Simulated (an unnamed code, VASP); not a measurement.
CoW3: VASP beside the unnamed code

Contents of INCAR:

```
PREC     = Accurate       # precision mode
ENCUT    = 520            # plane-wave cutoff, eV
EDIFF    = 1E-6           # SCF threshold, eV
ISMEAR   = 0              # smearing method
SIGMA    = 0.15           # smearing width, eV
LREAL    = F              # projectors in reciprocal space
LASPH    = T              # aspherical terms in the spheres
NELM     = 100            # most SCF steps
ALGO     = Fast           # electronic algorithm
ISIF     = 2              # what is computed and relaxed
LWAVE    = F              # write WAVECAR
LCHARG   = T              # write CHGCAR
GGA      = PS             # functional
LELF     = T              # ELF
LVHAR    = T            
NBANDS   = 34             # bands
```

File KPOINTS:

```
regular mesh
0
Gamma
  12 12 12
```

File POSCAR:

```
CoW3
1.0
    3.8582449849      0.0000000000      0.0000000000
    0.0000000000      3.8582449849      0.0000000000
    0.0000000000      0.0000000000      3.8582449849
Co W
1 3
Direct
    0.0000000000      0.0000000000      0.0000000000
    0.0000000000      0.5000000000      0.4688977759
    0.5000000000      0.0000000000      0.5000000000
    0.5000000000      0.5000000000      0.0000000000
```

Input for the unnamed code:

```yaml
crystal:
  lattice:
    - [3.8582449849, 0.0, 0.0]
    - [0.0, 3.8582449849, 0.0]
    - [0.0, 0.0, 3.8582449849]
  atoms:
    - { symbol: Co, position: [0.0, 0.0, 0.0] }
    - { symbol: W, position: [0.0, 0.5, 0.4688977759] }
    - { symbol: W, position: [0.5, 0.0, 0.5] }
    - { symbol: W, position: [0.5, 0.5, 0.0] }
basis:
  ecutwfc: 420
kpoints:
  mp_grid: { grid: [12, 12, 12] }
hamiltonian:
  xc: pbesol
scf:
  occupations: { method: gaussian, width: 0.15 }
output:
  forces: true
  stress: true
  eigenvalues: true
```

Alike in both runs: task single point; functional PBEsol; k mesh 12 × 12 × 12; occupations gaussian, width 0.15 eV; no spin polarisation.

```csv
,VASP,unnamed code
version,VASP 6.6.1,unnamed code
potentials or method,"VASP PAW PBE potentials, release 64 (Co, W_sv)","scalar-relativistic, plane waves, PAW"
plane-wave cutoff (eV),520,420
valence electrons in the cell,51,59
```

```tsv
	VASP	unnamed code	unnamed code less VASP
gap on the k mesh at the Fermi level (eV)	none	none	-
pressure (GPa)	1.6	0.9	-0.69
traceless stress, the component that is largest in VASP (GPa)	0.65	0.64	-0.011
rms of the force components (eV/Å)	0.610	0.606	-0.0041
```

VASP's potentials were made for PBE, not for PBEsol. Atom by atom the forces differ by 0.005 eV/Å (rms over components). A gap of «none» marks a metal or a gap that the smearing closes. The functional is the same, so the differences come from potentials, cutoffs and numerics. VASP's potentials hold 51 valence electrons a cell and the unnamed code's 59, so a difference there can come from the potentials and not from the codes.

Neither program's run includes spin-orbit coupling.

Cost of the runs:

|  | VASP | unnamed code |
| --- | --- | --- |
| wall time | not given | 33 s |
| run on | 1 core | 1 thread |
| processor | Intel Xeon 8259CL | Intel Xeon 6975P-C (Granite Rapids) |
| launch command | `mpirun -np 1 vasp_std > vasp.out` | `dft run input.yaml --threads 1 --pin off --max-ram 2560MiB --backend cpu --events-out ev --progress --plain --runs-dir out` |

Each run was timed once on a shared host, so it is rough. A time includes anything else that the run computed. The unnamed code was a development build. These times show the scale of the cost.
